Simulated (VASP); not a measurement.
# CoSi2 in VASP: further runs, part 2 of 2

VASP 6.6.1. The steps go on from the part before.

## (3) Single point, PBE, collinear spin, ferromagnetic start (equal xy, yz and zx shear strains of -2 %)

INCAR

```
SYSTEM = CoSi2
PREC = Accurate
ENCUT = 520
EDIFF = 1E-6
ISMEAR = -1
SIGMA = 0.05
LREAL = .False.
LASPH = .True.
NELM = 150
ALGO = Normal
ISIF = 2
LWAVE = .False.
LCHARG = .False.
ISPIN = 2
MAGMOM = 2 0 0
LORBIT = 11
LMAXMIX = 4
GGA = PE
NBANDS = 20
```

KPOINTS

```
regular mesh
0
Gamma
  11 11 11
  0 0 0
```

POSCAR

```
CoSi2
1.0
   -0.0536500000      2.6556750000      2.6556750000
    2.6556750000     -0.0536500000      2.6556750000
    2.6556750000      2.6556750000     -0.0536500000
Co Si
1 2
Direct
    0.0000000000      0.0000000000      0.0000000000
    0.2500000000      0.2500000000      0.2500000000
    0.7500000000      0.7500000000      0.7500000000
```

Potentials or basis: VASP PAW PBE potentials, release 64 (Co, Si).

Command:

```sh
$ cat potpaw_PBE.64/Co/POTCAR potpaw_PBE.64/Si/POTCAR > POTCAR
$ mpirun -np 1 vasp_std > vasp.out
```

OUTCAR:

```text
SYSTEM = CoSi2
   PREC = Accurate
   ENCUT = 520
   EDIFF = 1E-6
   ISMEAR = -1
   LREAL = .False.
   LASPH = .True.
   NELM = 150
   ISIF = 2
   ISPIN = 2
   LORBIT = 11
   GGA = PE

 ion  position               nearest neighbor table
   1  0.000  0.000  0.000-   2 2.28   3 2.28   3 2.34   3 2.34   2 2.34   2 2.34   3 2.34   2 2.34

   2  0.250  0.250  0.250-   1 2.28   1 2.34   1 2.34   1 2.34   3 2.68   3 2.68   3 2.68   3 2.68
                             3 2.68   3 2.68
   3  0.750  0.750  0.750-   1 2.28   1 2.34   1 2.34   1 2.34   2 2.68   2 2.68   2 2.68   2 2.68
                             2 2.68   2 2.68

  LATTYP: Found a trigonal (rhomboedric) cell.
 ALAT       =     3.7560747774
 COS(alpha) =     0.4797000918

  Lattice vectors:

 A1 = (  -0.0536500000,   2.6556750000,   2.6556750000)
 A2 = (   2.6556750000,  -0.0536500000,   2.6556750000)
 A3 = (   2.6556750000,   2.6556750000,  -0.0536500000)

Analysis of symmetry for initial positions (statically):
=====================================================================
 Subroutine PRICEL returns:
 Original cell was already a primitive cell.

 Routine SETGRP: Setting up the symmetry group for a
 trigonal (rhombohedral) supercell.

 Subroutine GETGRP returns: Found 12 space group operations
 (whereof 12 operations were pure point group operations)
 out of a pool of 12 trial point group operations.

The static configuration has the point symmetry D_3d.

Analysis of symmetry for dynamics (positions and initial velocities):
=====================================================================
 Subroutine PRICEL returns:
 Original cell was already a primitive cell.

 Routine SETGRP: Setting up the symmetry group for a
 trigonal (rhombohedral) supercell.

 Subroutine GETGRP returns: Found 12 space group operations
 (whereof 12 operations were pure point group operations)
 out of a pool of 12 trial point group operations.

The dynamic configuration has the point symmetry D_3d.

Analysis of structural, dynamic, and magnetic symmetry:
=====================================================================
 Subroutine PRICEL returns:
 Original cell was already a primitive cell.

 Routine SETGRP: Setting up the symmetry group for a
 trigonal (rhombohedral) supercell.

 Subroutine GETGRP returns: Found 12 space group operations
 (whereof 12 operations were pure point group operations)
 out of a pool of 12 trial point group operations.

The overall configuration has the point symmetry D_3d.

 Subroutine INISYM returns: Found 12 space group operations
 (whereof 12 operations are pure point group operations),
 and found     1 'primitive' translations

----------------------------------------------------------------------------------------

                                     Primitive cell

  volume of cell :      38.5938

  direct lattice vectors                    reciprocal lattice vectors
    -0.053650000  2.655675000  2.655675000    -0.182664671  0.186430953  0.186430953
     2.655675000 -0.053650000  2.655675000     0.186430953 -0.182664671  0.186430953
     2.655675000  2.655675000 -0.053650000     0.186430953  0.186430953 -0.182664671

  length of vectors
[... 79 lines left out ...]
   LNONCOLLINEAR =      F non collinear calculations
   LSORBIT =      F    spin-orbit coupling
   LASPH  =      T    aspherical Exc in radial PAW
   ENCUT  =  520.0 eV  38.22 Ry    6.18 a.u.   6.98  6.98  6.98*2*pi/ulx,y,z
   NELM   =    150;   NELMIN=  2; NELMDL= -5     # of ELM steps
   EDIFF  = 0.1E-05   stopping-criterion for ELM
   LREAL  =      F    real-space projection
   EDIFFG = 0.1E-04   stopping-criterion for IOM
   NSW    =      0    number of steps for IOM
   IBRION =     -1    ionic relax: 0-MD 1-quasi-New 2-CG
   NFREE  =      0    steps in history (QN), initial steepest desc. (CG)
   ISIF   =      2    stress and relaxation
   ISYM   =      2    0-nonsym 1-usesym 2-fastsym
   POTIM  = 0.5000    time-step for ionic-motion
   TEBEG  =    0.0;   TEEND  =   0.0 temperature during run
   PSTRESS=    0.0 pullay stress
   NELECT =      17.0000    total number of electrons
   NUPDOWN=      -1.0000    fix difference up-down
   EMIN   =  10.00;   EMAX   =-10.00  energy-range for DOS
   EFERMI =   0.00;   METHOD = LEGACY
   ISMEAR =    -1;   SIGMA  =   0.05  broadening in eV -4-tet -1-fermi 0-gaus
   EFERMI_NEDOS =   21; number of points for ismear=-14 and -15
   IALGO  =     38    algorithm
   IMIX   =      4    mixing-type and parameters
     AMIX     =   0.40;   BMIX     =  1.00
     AMIX_MAG =   1.60;   BMIX_MAG =  1.00
  volume/ion in A,a.u.               =      12.86        86.81
  Fermi-wavevector in a.u.,A,eV,Ry     =   1.245619  2.353878 21.110338  1.551566
  Thomas-Fermi vector in A             =   2.379833
   LORBIT       =     11    0 simple, 1 ext, 2 COOP (PROOUT), +10 PAW based schemes
   GGA     = PE    functional components
   LHFCALC =     F    Hartree Fock is set to
   AEXX    =    0.0000 exact exchange contribution
   IVDW    =     0    specifies the selected vdW correction
   LEPSILON=     F    determine dielectric tensor
   LRPA    =     F    only Hartree local field effects (RPA)
 spin polarized calculation
  energy-cutoff  :      520.00
  volume of cell :       38.59
 maximum number of plane-waves:      1052
   NGX = 13   NGY = 13   NGZ = 13

 number of electron      16.9999995 magnetization      -0.0009350

 number of electron      16.9999995 magnetization       0.0002109

 Free energy of the ion-electron system (eV)
  ---------------------------------------------------
  ext. energy  EPLUGINS =         0.00000000
  ---------------------------------------------------
  free energy    TOTEN  =       -19.27723189 eV

  energy without entropy =      -19.26874443  energy(sigma->0) =      -19.27298816

 E-fermi :  10.0269     XC(G=0): -11.7251

 val. band max:       10.0243179409   @ k =   0.3636   0.0909   0.0909
 cond. band min:      10.0323495893   @ k =   0.3636   0.1818   0.0000
 fundamental gap:      0.0080316484
 Fermi energy:        10.0269308435

 spin component 1

 k-point     1 :       0.0000    0.0000    0.0000
  band No.  band energies     occupation
      1      -3.0585      1.00000
      2       5.9336      1.00000
      3       5.9336      1.00000
      4       6.0407      1.00000
      5       8.1370      1.00000
      6       8.1370      1.00000
[... 541 lines left out ...]
     19      24.0276      0.00000
     20      25.8069      0.00000

 [... further k-points ...]

 spin component 2

 k-point     1 :       0.0000    0.0000    0.0000
  band No.  band energies     occupation
      1      -3.0585      1.00000
      2       5.9335      1.00000
      3       5.9335      1.00000
      4       6.0407      1.00000
      5       8.1371      1.00000
      6       8.1371      1.00000
[... 541 lines left out ...]
     19      24.0275      0.00000
     20      25.8071      0.00000

 [... further k-points ...]

------------------------ aborting loop because EDIFF is reached ----------------------------------------

  FORCE on cell =-STRESS in cart. coord.  units (eV):
  Direction    XX          YY          ZZ          XY          YZ          ZX
  --------------------------------------------------------------------------------------
  -------------------------------------------------------------------------------------
  Total       -0.1058283     -0.1058283     -0.1058283      0.7630740      0.7630740      0.7630740
  in kB       -4.3933345     -4.3933345     -4.3933345     31.6781075     31.6781075     31.6781075
  external PRESSURE =      -4.3933345 kB  Pullay stress =       0.0000000 kB

 VOLUME and BASIS-vectors are now :
 -----------------------------------------------------------------------------
  energy-cutoff  :      520.00
  volume of cell :       38.59
      direct lattice vectors                 reciprocal lattice vectors
    -0.053650000  2.655675000  2.655675000    -0.182664671  0.186430953  0.186430953
     2.655675000 -0.053650000  2.655675000     0.186430953 -0.182664671  0.186430953
     2.655675000  2.655675000 -0.053650000     0.186430953  0.186430953 -0.182664671

 POSITION                                       TOTAL-FORCE (eV/Angst)
 -----------------------------------------------------------------------------------
      0.00000      0.00000      0.00000        -0.000000      0.000000     -0.000000
      1.31442      1.31442      1.31442         0.190389      0.190389      0.190389
      3.94327      3.94327      3.94327        -0.190389     -0.190389     -0.190389
 -----------------------------------------------------------------------------------
    total drift:                               -0.000000     -0.000000      0.000000

  FREE ENERGIE OF THE ION-ELECTRON SYSTEM (eV)
  ---------------------------------------------------
  free  energy   TOTEN  =       -19.2772318867 eV

  energy  without entropy=      -19.2687444300  energy(sigma->0) =      -19.27298816

 total charge

# of ion       s       p       d       tot
------------------------------------------
    1        0.539   0.715   7.591   8.844
    2        0.717   0.870   0.000   1.587
    3        0.717   0.870   0.000   1.587
--------------------------------------------------
tot          1.973   2.455   7.591  12.019

 magnetization (x)

# of ion       s       p       d       tot
------------------------------------------
    1        0.000   0.000   0.000   0.000
    2        0.000  -0.000   0.000  -0.000
    3        0.000  -0.000   0.000  -0.000
--------------------------------------------------
tot          0.000  -0.000   0.000   0.000
```

OSZICAR:

```text
N       E                     dE             d eps       ncg     rms          rms(c)
DAV:   1     0.681304184013E+02    0.68130E+02   -0.66123E+03 11744   0.813E+02
DAV:   2    -0.157458327599E+02   -0.83876E+02   -0.73283E+02 12352   0.185E+02
DAV:   3    -0.202820089775E+02   -0.45362E+01   -0.43776E+01 14124   0.456E+01
DAV:   4    -0.203566587154E+02   -0.74650E-01   -0.74495E-01 13684   0.532E+00
DAV:   5    -0.203587980910E+02   -0.21394E-02   -0.21391E-02 14540   0.955E-01    0.162E+01
DAV:   6    -0.251444133803E+02   -0.47856E+01   -0.18171E+01 13164   0.866E+01    0.196E+01
DAV:   7    -0.193050981093E+02    0.58393E+01   -0.92646E+00 14392   0.675E+01    0.330E+00
DAV:   8    -0.193082979340E+02   -0.31998E-02   -0.57418E-01 14492   0.485E+00    0.205E+00
DAV:   9    -0.192767231058E+02    0.31575E-01   -0.68374E-02 14240   0.399E+00    0.817E-01
DAV:  10    -0.192771479766E+02   -0.42487E-03   -0.30917E-03 15812   0.460E-01    0.328E-01
DAV:  11    -0.192770945061E+02    0.53471E-04   -0.78312E-04 14556   0.363E-01    0.123E-01
DAV:  12    -0.192772306033E+02   -0.13610E-03   -0.28930E-04 13732   0.176E-01    0.517E-02
DAV:  13    -0.192772314486E+02   -0.84533E-06   -0.32001E-05 14360   0.593E-02    0.152E-02
DAV:  14    -0.192772318867E+02   -0.43811E-06   -0.20903E-06 13676   0.115E-02
   1 F= -.19277232E+02 E0= -.19272988E+02  d E =-.848746E-02  mag=    -0.0004
```

It took 5 min on 1 thread of Oxide Virtual Turin-like, shared host; peak memory 0.26 GiB.

Results:

```
Free energy                                           : -19.2772 eV
Pressure                                              : -0.4 GPa
Largest force                                         : 0.330 eV/Å
Net moment                                            : 0.00 μB per cell
Valence electrons inside the program's atomic spheres : Co 8.84; Si 1.59
```

Forces in eV/Å, atoms in the order of the input:
```
Co   0.000  0.000  0.000
Si   0.190  0.190  0.190
Si  -0.190 -0.190 -0.190
```

Stress tensor (GPa, compression positive):
```
-0.44  3.17  3.17
 3.17 -0.44  3.17
 3.17  3.17 -0.44
```

Caveat: the cell differs from its parent crystal (equal xy, yz and zx shear strains of -2 %); the moments typed at the start vanished in this run.

## (4) Single point, PBE, collinear spin, ferromagnetic start (equal xy, yz and zx shear strains of +3 %)

INCAR

```
SYSTEM = CoSi2
ALGO = Normal
EDIFF = 1E-6
ENCUT = 520
GGA = PE
ISIF = 2
ISMEAR = -1
ISPIN = 2
LASPH = .TRUE.
LCHARG = .FALSE.
LMAXMIX = 4
LORBIT = 11
LREAL = .FALSE.
LWAVE = .FALSE.
MAGMOM = 2 0 0
NBANDS = 20
NELM = 150
PREC = Accurate
SIGMA = 0.05
```

KPOINTS

```
k-points
0
G
  11 11 11
  0 0 0
```

POSCAR

```
CoSi2
1.0
    0.0804750000      2.7227375000      2.7227375000
    2.7227375000      0.0804750000      2.7227375000
    2.7227375000      2.7227375000      0.0804750000
Co Si
1 2
Direct
    0.0000000000      0.0000000000      0.0000000000
    0.2500000000      0.2500000000      0.2500000000
    0.7500000000      0.7500000000      0.7500000000
```

Command:

```sh
$ cat potpaw_PBE.64/Co/POTCAR potpaw_PBE.64/Si/POTCAR > POTCAR
$ mpirun -np 1 vasp_std > vasp.out
```

It took 5.3 min on 1 thread of Oxide Virtual Turin-like, shared host; peak memory 0.28 GiB.

The run converged. Its results:

```yaml
Free_energy: -19.2546 eV
Pressure: -0.2 GPa
Largest_force: 0.414 eV/Å
Net_moment: 0.00 μB per cell
Valence_electrons_inside_the_program's_atomic_spheres: Co 8.85; Si 1.59
```

Forces on the atoms (eV/Å):
```
Co   0.000  0.000  0.000
Si  -0.239 -0.239 -0.239
Si   0.239  0.239  0.239
```

Stress tensor (GPa, compression positive):
```
-0.16 -4.06 -4.06
-4.06 -0.16 -4.06
-4.06 -4.06 -0.16
```

Levels at points of the mesh, in eV from the Fermi level:
Spin up:
```tsv
k point	band 5	band 6	band 7	band 8	band 9	band 10	band 11	band 12	band 13	band 14
(0.00, 0.00, 0.00)	-1.90	-1.90	0.57	3.08	3.19	3.53	3.53	3.65	3.65	5.61
```
Spin down:
| k point | band 5 | band 6 | band 7 | band 8 | band 9 | band 10 | band 11 | band 12 | band 13 | band 14 |
| --- | --- | --- | --- | --- | --- | --- | --- | --- | --- | --- |
| (0.00, 0.00, 0.00) | -1.90 | -1.90 | 0.57 | 3.08 | 3.19 | 3.53 | 3.53 | 3.65 | 3.65 | 5.61 |

Caveat: the cell differs from its parent crystal (equal xy, yz and zx shear strains of +3 %); the moments typed at the start vanished in this run.

## (5) Single point, PBE, collinear spin, ferromagnetic start (equal xy, yz and zx shear strains of +1 %)

INCAR

```
  PREC = Accurate
  ENCUT = 520
  EDIFF = 1E-7
  ISMEAR = -1
  SIGMA = 0.05
  LREAL = F
  LASPH = T
  NELM = 150
  ALGO = Normal
  ISIF = 2
  LWAVE = F
  LCHARG = T
  ISPIN = 2
  MAGMOM = 2 0 0
  LORBIT = 11
  LMAXMIX = 4
  GGA = PE
  LELF = T
  LVHAR = T
  NBANDS = 20
```

KPOINTS

```
regular mesh
0
Gamma
  11 11 11
```

POSCAR

```
CoSi2
1.0
    0.0268250000      2.6959125000      2.6959125000
    2.6959125000      0.0268250000      2.6959125000
    2.6959125000      2.6959125000      0.0268250000
Co Si
1 2
Direct
    0.0000000000      0.0000000000      0.0000000000
    0.2500000000      0.2500000000      0.2500000000
    0.7500000000      0.7500000000      0.7500000000
```

Command:

```sh
$ cat potpaw_PBE.64/Co/POTCAR potpaw_PBE.64/Si/POTCAR > POTCAR
$ mpirun -np 1 vasp_std > vasp.out
```

Run time: 5.9 min. Hardware: 1 thread of Oxide Virtual Turin-like, shared host; peak memory 0.26 GiB.

Results (log left out):

```
Free energy                                           : -19.2945 eV
Pressure                                              : -0.6 GPa
Largest force                                         : 0.148 eV/Å
Net moment                                            : 0.00 μB per cell
Valence electrons inside the program's atomic spheres : Co 8.84; Si 1.59
```

Forces on the atoms (eV/Å):
```
Co   0.000  0.000  0.000
Si  -0.085 -0.085 -0.085
Si   0.085  0.085  0.085
```

Stress tensor (GPa, compression positive):
```
-0.64 -1.45 -1.45
-1.45 -0.64 -1.45
-1.45 -1.45 -0.64
```

Levels at points of the mesh, in eV from the Fermi level:
Spin up:
```tsv
k point	band 5	band 6	band 7	band 8	band 9	band 10	band 11	band 12	band 13	band 14
(0.00, 0.00, 0.00)	-1.89	-1.89	0.70	3.29	3.33	3.44	3.44	3.52	3.52	5.63
```
Spin down:
```tsv
k point	band 7	band 8	band 9	band 10	band 11	band 12
(0.00, 0.00, 0.00)	0.70	3.29	3.33	3.44	3.44	3.52
```

Caveat: the cell differs from its parent crystal (equal xy, yz and zx shear strains of +1 %); the moments typed at the start vanished in this run.
